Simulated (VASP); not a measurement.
# Pb2O (P3_121) in VASP: further runs

Pb2O is run at these levels: PBE; tasks: single point.

Program: VASP 6.6.1. These are calculated values, not measurements. Logs are shortened: lines on timing, memory, paths and dates and some standing lists are left out, and cuts for length are marked.

### 1 The cell of the first run

The structure is trigonal, space group P3_121 (No. 152). The conventional cell has a = 5.941 Å, b = 5.941 Å, c = 7.215 Å, α = 90.00°, β = 90.00°, γ = 120.00°. Pb (site symmetry 1) has 2 O at 2.39 to 2.44 Å within 3.2 Å. Within 3.2 Å of O (site symmetry 2) lie 4 Pb at 2.39 to 2.44 Å.

### 2 Single point, PBE

The input, INCAR:

```
  ALGO = Normal
  EDIFF = 1E-6
  ENCUT = 600
  GGA = PE
  GGA_COMPAT = False
  ISIF = 2
  ISMEAR = 0
  LASPH = True
  LCHARG = False
  LREAL = False
  LWAVE = False
  NBANDS = 61
  NELM = 120
  PREC = Accurate
  SIGMA = 0.01
```

The input, KPOINTS:

```
k-points
0
Gamma
  6 6 6
```

The input, POSCAR:

```
Pb2O
1.0
    5.9412422557      0.0000000000      0.0000000000
   -2.9706211278      5.1452667234      0.0000000000
    0.0000000000      0.0000000000      7.2148805450
Pb O
6 3
Direct
    0.3049968992      0.3222750243      0.2556042099
    0.6777249757      0.9827218750      0.5889375432
    0.0172781250      0.6950031008      0.9222708766
    0.3222750243      0.3049968992      0.7443957901
    0.9827218750      0.6777249757      0.4110624568
    0.6950031008      0.0172781250      0.0777291234
    0.4171322953      0.0000000000      0.3333333333
    0.0000000000      0.4171322953      0.6666666667
    0.5828677047      0.5828677047      0.0000000000
```

Potentials or basis: VASP PAW PBE potentials, release 64 (Pb_d, O).

On the command line:

```sh
cat potpaw_PBE.64/Pb_d/POTCAR potpaw_PBE.64/O/POTCAR > POTCAR
mpirun -np 1 vasp_std > vasp.out
```

OUTCAR:

```text
EDIFF = 1E-6
   ENCUT = 600
   GGA = PE
   ISIF = 2
   ISMEAR = 0
   LASPH = True
   LREAL = False
   NELM = 120
   PREC = Accurate

 ion  position               nearest neighbor table
   1  0.305  0.322  0.256-   7 2.39   9 2.44   6 3.39   5 3.50   4 3.53   5 3.66   5 3.66   4 3.69
                             6 3.81   6 3.81   3 4.03   2 4.03
   2  0.678  0.983  0.589-   8 2.39   7 2.44   5 3.39   4 3.50   6 3.53   4 3.66   4 3.66   6 3.69
                             5 3.81   5 3.81   1 4.03   3 4.03
   3  0.017  0.695  0.922-   9 2.39   8 2.44   4 3.39   6 3.50   5 3.53   6 3.66   6 3.66   5 3.69
                             4 3.81   4 3.81   1 4.03   2 4.03
   4  0.322  0.305  0.744-   8 2.39   9 2.44   3 3.39   2 3.50   1 3.53   2 3.66   2 3.66   1 3.69
                             3 3.81   3 3.81   5 4.03   6 4.03
   5  0.983  0.678  0.411-   7 2.39   8 2.44   2 3.39   1 3.50   3 3.53   1 3.66   1 3.66   3 3.69
                             2 3.81   2 3.81   4 4.03   6 4.03
   6  0.695  0.017  0.078-   9 2.39   7 2.44   1 3.39   3 3.50   2 3.53   3 3.66   3 3.66   2 3.69
                             1 3.81   1 3.81   4 4.03   5 4.03
   7  0.417  0.000  0.333-   5 2.39   1 2.39   2 2.44   6 2.44
   8  0.000  0.417  0.667-   2 2.39   4 2.39   5 2.44   3 2.44
   9  0.583  0.583  0.000-   6 2.39   3 2.39   4 2.44   1 2.44

  LATTYP: Found a hexagonal cell.
 ALAT       =     5.9412422557
 C/A-ratio  =     1.2143723879

  Lattice vectors:

 A1 = (   5.9412422557,   0.0000000000,   0.0000000000)
 A2 = (  -2.9706211278,   5.1452667234,   0.0000000000)
 A3 = (   0.0000000000,   0.0000000000,   7.2148805450)

Analysis of symmetry for initial positions (statically):
=====================================================================
 Subroutine PRICEL returns:
 Original cell was already a primitive cell.

 Routine SETGRP: Setting up the symmetry group for a
 hexagonal supercell.

 Subroutine GETGRP returns: Found  6 space group operations
 (whereof  2 operations were pure point group operations)
 out of a pool of 24 trial point group operations.

The static configuration has the point symmetry C_2 .
 The point group associated with its full space group is D_3 .

Analysis of symmetry for dynamics (positions and initial velocities):
=====================================================================
 Subroutine PRICEL returns:
 Original cell was already a primitive cell.

 Routine SETGRP: Setting up the symmetry group for a
 hexagonal supercell.

 Subroutine GETGRP returns: Found  6 space group operations
 (whereof  2 operations were pure point group operations)
 out of a pool of 24 trial point group operations.

The dynamic configuration has the point symmetry C_2 .
 The point group associated with its full space group is D_3 .

 Subroutine INISYM returns: Found  6 space group operations
 (whereof  2 operations are pure point group operations),
 and found     1 'primitive' translations

----------------------------------------------------------------------------------------

                                     Primitive cell

  volume of cell :     220.5537

  direct lattice vectors                    reciprocal lattice vectors
     5.941242256  0.000000000  0.000000000     0.168314968  0.097176692  0.000000000
    -2.970621128  5.145266723  0.000000000     0.000000000  0.194353384  0.000000000
     0.000000000  0.000000000  7.214880545     0.000000000  0.000000000  0.138602433

  length of vectors
     5.941242256  5.941242256  7.214880545     0.194353384  0.194353384  0.138602433

  position of ions in fractional coordinates (direct lattice)
     0.304996899  0.322275024  0.255604210
     0.677724976  0.982721875  0.588937543
     0.017278125  0.695003101  0.922270877
     0.322275024  0.304996899  0.744395790
     0.982721875  0.677724976  0.411062457
     0.695003101  0.017278125  0.077729123
     0.417132295  0.000000000  0.333333333
     0.000000000  0.417132295  0.666666667
     0.582867705  0.582867705  0.000000000

  ion indices of the primitive-cell ions
   primitive index   ion index
                 1           1
                 2           2
                 3           3
                 4           4
                 5           5
                 6           6
                 7           7
                 8           8
                 9           9

----------------------------------------------------------------------------------------

 KPOINTS: k-points

Automatic generation of k-mesh.
 Grid dimensions read from file:
 generate k-points for:    6    6    6

 Generating k-lattice:

  Cartesian coordinates                     Fractional coordinates (reciprocal lattice)
     0.028052495  0.016196115  0.000000000     0.166666667 -0.000000000  0.000000000
     0.000000000  0.032392231  0.000000000     0.000000000  0.166666667  0.000000000
     0.000000000  0.000000000  0.023100406     0.000000000  0.000000000  0.166666667

  Length of vectors
     0.032392231  0.032392231  0.023100406

  Shift w.r.t. Gamma in fractional coordinates (k-lattice)
     0.000000000  0.000000000  0.000000000

 Subroutine IBZKPT returns following result:
 ===========================================

 Found     34 irreducible k-points:

 Following reciprocal coordinates:
            Coordinates               Weight
  0.000000  0.000000  0.000000      1.000000
  0.166667 -0.000000  0.000000      6.000000
  0.333333  0.000000  0.000000      6.000000
  0.500000 -0.000000  0.000000      3.000000
  0.166667  0.166667  0.000000      6.000000
  0.333333  0.166667  0.000000     12.000000
[... 16 lines left out ...]
  0.500000 -0.000000  0.333333      6.000000
  0.166667  0.166667  0.333333     12.000000
 [... further k-points ...]
   k-points           NKPTS =     34   k-points in BZ     NKDIM =     34   number of bands    NBANDS=     61
   number of dos      NEDOS =    301   number of ions     NIONS =      9
   total plane-waves  NPLWV = 138240
   dimension x,y,z NGX =    48 NGY =   48 NGZ =   60
   dimension x,y,z NGXF=    96 NGYF=   96 NGZF=  120
   ions per type =               6   3
   NGX,Y,Z   is equivalent  to a cutoff of  13.43, 13.43, 13.83 a.u.
   NGXF,Y,Z  is equivalent  to a cutoff of  26.86, 26.86, 27.65 a.u.
 SYSTEM =  unknown system
   PREC   = accura    normal or accurate (medium, high low for compatibility)
   ISTART =      0    job   : 0-new  1-cont  2-samecut
   ICHARG =      2    charge: 1-file 2-atom 10-const
   ISPIN  =      1    spin polarized calculation?
   LNONCOLLINEAR =      F non collinear calculations
   LSORBIT =      F    spin-orbit coupling
   LASPH  =      T    aspherical Exc in radial PAW
   ENCUT  =  600.0 eV  44.10 Ry    6.64 a.u.  11.87 11.87 14.41*2*pi/ulx,y,z
   NELM   =    120;   NELMIN=  2; NELMDL= -5     # of ELM steps
   EDIFF  = 0.1E-05   stopping-criterion for ELM
   LREAL  =      F    real-space projection
   EDIFFG = 0.1E-04   stopping-criterion for IOM
   NSW    =      0    number of steps for IOM
   IBRION =     -1    ionic relax: 0-MD 1-quasi-New 2-CG
   NFREE  =      0    steps in history (QN), initial steepest desc. (CG)
   ISIF   =      2    stress and relaxation
   ISYM   =      2    0-nonsym 1-usesym 2-fastsym
   POTIM  = 0.5000    time-step for ionic-motion
   TEBEG  =    0.0;   TEEND  =   0.0 temperature during run
   PSTRESS=    0.0 pullay stress
   NELECT =     102.0000    total number of electrons
   NUPDOWN=      -1.0000    fix difference up-down
   EMIN   =  10.00;   EMAX   =-10.00  energy-range for DOS
   EFERMI =   0.00;   METHOD = LEGACY
   ISMEAR =     0;   SIGMA  =   0.01  broadening in eV -4-tet -1-fermi 0-gaus
   EFERMI_NEDOS =   21; number of points for ismear=-14 and -15
   IALGO  =     38    algorithm
   IMIX   =      4    mixing-type and parameters
     AMIX     =   0.40;   BMIX     =  1.00
     AMIX_MAG =   1.60;   BMIX_MAG =  1.00
  volume/ion in A,a.u.               =      24.51       165.37
  Fermi-wavevector in a.u.,A,eV,Ry     =   1.266009  2.392410 21.807129  1.602779
  Thomas-Fermi vector in A             =   2.399232
   LORBIT       =      0    0 simple, 1 ext, 2 COOP (PROOUT), +10 PAW based schemes
   GGA     = PE    functional components
   LHFCALC =     F    Hartree Fock is set to
   AEXX    =    0.0000 exact exchange contribution
   IVDW    =     0    specifies the selected vdW correction
   LEPSILON=     F    determine dielectric tensor
   LRPA    =     F    only Hartree local field effects (RPA)
 non-spin polarized calculation
 Gauss-broadening in eV      SIGMA  =   0.01
  energy-cutoff  :      600.00
  volume of cell :      220.55
 maximum number of plane-waves:      7403
   NGX = 23   NGY = 23   NGZ = 29

 number of electron     102.0000000 magnetization

 Free energy of the ion-electron system (eV)
  ---------------------------------------------------
  ext. energy  EPLUGINS =         0.00000000
  ---------------------------------------------------
  free energy    TOTEN  =       -40.49655600 eV

  energy without entropy =      -40.49635969  energy(sigma->0) =      -40.49645785

 E-fermi :   6.1633     XC(G=0):  -9.8484

 val. band max:        6.1564114810   @ k =   0.3333   0.1667   0.5000
 cond. band min:       6.2021643211   @ k =   0.0000   0.0000   0.0000
 fundamental gap:      0.0457528402
 Fermi energy:         6.1632522286

 k-point     1 :       0.0000    0.0000    0.0000
  band No.  band energies     occupation
      1     -12.5295      2.00000
      2     -12.5295      2.00000
      3     -12.4922      2.00000
      4     -10.9664      2.00000
      5     -10.9664      2.00000
      6     -10.9613      2.00000
[... 53 lines left out ...]
     60       9.5225      0.00000
     61       9.6695      0.00000

 k-point     2 :       0.1667   -0.0000    0.0000
  band No.  band energies     occupation
      1     -12.5265      2.00000
      2     -12.5228      2.00000
      3     -12.4902      2.00000
      4     -10.9730      2.00000
      5     -10.9692      2.00000
      6     -10.9642      2.00000
[... 53 lines left out ...]
     60       9.9651      0.00000
     61      10.3970      0.00000

 k-point     3 :       0.3333    0.0000    0.0000
  band No.  band energies     occupation
      1     -12.5204      2.00000
      2     -12.5075      2.00000
      3     -12.4883      2.00000
      4     -10.9975      2.00000
      5     -10.9747      2.00000
      6     -10.9701      2.00000
[... 1333 lines left out ...]
     60       9.5479      0.00000
     61      10.3669      0.00000

 k-point    24 :       0.1667    0.1667    0.3333
  band No.  band energies     occupation
      1     -12.5340      2.00000
      2     -12.4928      2.00000
      3     -12.4841      2.00000
      4     -10.9748      2.00000
      5     -10.9681      2.00000
      6     -10.9536      2.00000
[... 53 lines left out ...]
     60       9.5209      0.00000
     61      10.0149      0.00000

 [... further k-points ...]
[... 5 lines left out ...]
  --------------------------------------------------------------------------------------
  -------------------------------------------------------------------------------------
  Total        0.0163335      0.0163335     -0.0286038      0.0000000      0.0000000      0.0000000
  in kB        0.1186519      0.1186519     -0.2077875      0.0000000      0.0000000      0.0000000
  external PRESSURE =       0.0098388 kB  Pullay stress =       0.0000000 kB

 VOLUME and BASIS-vectors are now :
 -----------------------------------------------------------------------------
  energy-cutoff  :      600.00
  volume of cell :      220.55
      direct lattice vectors                 reciprocal lattice vectors
     5.941242256  0.000000000  0.000000000     0.168314968  0.097176692  0.000000000
    -2.970621128  5.145266723  0.000000000     0.000000000  0.194353384  0.000000000
     0.000000000  0.000000000  7.214880545     0.000000000  0.000000000  0.138602433

 POSITION                                       TOTAL-FORCE (eV/Angst)
 -----------------------------------------------------------------------------------
      0.85470      1.65819      1.84415        -0.009444      0.008424      0.000805
      1.10723      5.05637      4.24911        -0.002573     -0.012391      0.000805
     -1.96194      3.57598      6.65407         0.012018      0.003967      0.000805
      1.00868      1.56929      5.37073         0.012018     -0.003967     -0.000805
      3.82532      3.48708      2.96577        -0.009444     -0.008424     -0.000805
      4.07786      0.08890      0.56081        -0.002573      0.012391     -0.000805
      2.47828      0.00000      2.40496         0.010947      0.000000      0.000000
     -1.23914      2.14626      4.80992        -0.005474      0.009481      0.000000
      1.73148      2.99901      0.00000        -0.005474     -0.009481      0.000000
 -----------------------------------------------------------------------------------
    total drift:                                0.000000     -0.000000     -0.000000

  FREE ENERGIE OF THE ION-ELECTRON SYSTEM (eV)
  ---------------------------------------------------
  free  energy   TOTEN  =       -40.4965559993 eV

  energy  without entropy=      -40.4963596935  energy(sigma->0) =      -40.49645785
```

Wall time 19 min (1 thread of Oxide Virtual Turin-like, shared host); peak memory 0.6 GiB.

Results:

| Quantity | Value |
| --- | --- |
| Free energy | -40.4966 eV |
| Pressure | 0.0 GPa |
| Largest force | 0.013 eV/Å |
| Band gap on the k mesh | zero (bands 51 and 52 overlap by 0.02 eV) |

Forces in eV/Å, atoms in the order of the input:
```
Pb  -0.009  0.008  0.001
Pb  -0.003 -0.012  0.001
Pb   0.012  0.004  0.001
Pb   0.012 -0.004 -0.001
Pb  -0.009 -0.008 -0.001
Pb  -0.003  0.012 -0.001
O    0.011  0.000  0.000
O   -0.005  0.009  0.000
O   -0.005 -0.009  0.000
```

Levels at points of the mesh, in eV from the Fermi level:
| k point | band 47 | band 48 | band 49 | band 50 | band 51 | band 52 | band 53 | band 54 | band 55 | band 56 |
| --- | --- | --- | --- | --- | --- | --- | --- | --- | --- | --- |
| (0.00, 0.00, 0.00) | -2.71 | -2.71 | -1.67 | -0.34 | -0.34 | 0.04 | 0.04 | 1.77 | 1.77 | 2.31 |
| (0.50, 0.00, 0.00) | -2.90 | -2.39 | -1.64 | -0.80 | -0.33 | 0.04 | 1.21 | 1.29 | 1.55 | 2.13 |
| (0.00, 0.00, 0.50) | -2.77 | -2.77 | -0.99 | -0.50 | -0.50 | 0.79 | 0.79 | 0.97 | 1.74 | 1.74 |
| (0.50, 0.00, 0.50) | -2.71 | -2.35 | -0.90 | -0.62 | -0.21 | 0.57 | 0.98 | 1.11 | 1.78 | 2.01 |

Caveat: semilocal functionals underestimate gaps, and a narrow one can read as zero; spin-orbit coupling is left out, which moves the levels of the heavy elements.

### 3 Single point, PBE

The input, INCAR:

```
PREC     = Accurate       # precision mode
ENCUT    = 600            # plane-wave cutoff, eV
EDIFF    = 1E-6           # SCF threshold, eV
ISMEAR   = -1             # smearing method
SIGMA    = 0.01           # smearing width, eV
LREAL    = False          # projectors in reciprocal space
LASPH    = True           # aspherical terms in the spheres
NELM     = 120            # most SCF steps
ALGO     = Normal         # electronic algorithm
ISIF     = 2              # what is computed and relaxed
LWAVE    = False          # write WAVECAR
LCHARG   = True           # write CHGCAR
GGA      = PE             # functional
LELF     = True           # ELF
LVHAR    = True         
NBANDS   = 61             # bands
GGA_COMPAT= False
```

The input, KPOINTS:

```
regular mesh
0
Gamma
  6 6 6
```

POSCAR is that of step 2.

Potentials or basis: VASP PAW PBE potentials, release 64 (Pb_d, O).

On the command line:

```sh
cat potpaw_PBE.64/Pb_d/POTCAR potpaw_PBE.64/O/POTCAR > POTCAR
mpirun -np 1 vasp_std > vasp.out
```

It took 15 min on 1 thread of Oxide Virtual Turin-like, shared host; peak memory 0.59 GiB.

It converged, with:

```yaml
Free_energy: -40.4969 eV
Pressure: 0.0 GPa
Largest_force: 0.013 eV/Å
Band_gap_on_the_k_mesh: zero (bands 51 and 52 overlap by 0.02 eV)
```

Forces in eV/Å, atoms in the order of the input:
```
Pb  -0.009  0.009  0.001
Pb  -0.003 -0.012  0.001
Pb   0.012  0.004  0.001
Pb   0.012 -0.004 -0.001
Pb  -0.009 -0.009 -0.001
Pb  -0.003  0.012 -0.001
O    0.011  0.000  0.000
O   -0.005  0.009  0.000
O   -0.005 -0.009  0.000
```

Levels at points of the mesh, in eV from the Fermi level:
```
           k point  band 47  band 48  band 49  band 50  band 51  band 52  band 53  band 54  band 55  band 56
(0.00, 0.00, 0.00)    -2.72    -2.72    -1.68    -0.35    -0.35     0.03     0.03     1.76     1.76     2.30
(0.50, 0.00, 0.00)    -2.91    -2.40    -1.65    -0.81    -0.34     0.04     1.20     1.28     1.54     2.12
(0.00, 0.00, 0.50)    -2.78    -2.78    -1.00    -0.51    -0.51     0.78     0.78     0.96     1.74     1.74
(0.50, 0.00, 0.50)    -2.72    -2.36    -0.91    -0.63    -0.22     0.56     0.97     1.10     1.78     2.00
```

Caveat: semilocal functionals underestimate gaps, and a narrow one can read as zero; spin-orbit coupling is left out, which moves the levels of the heavy elements.

The gap in the log of VASP goes by the Fermi energy; the results here count the filled bands.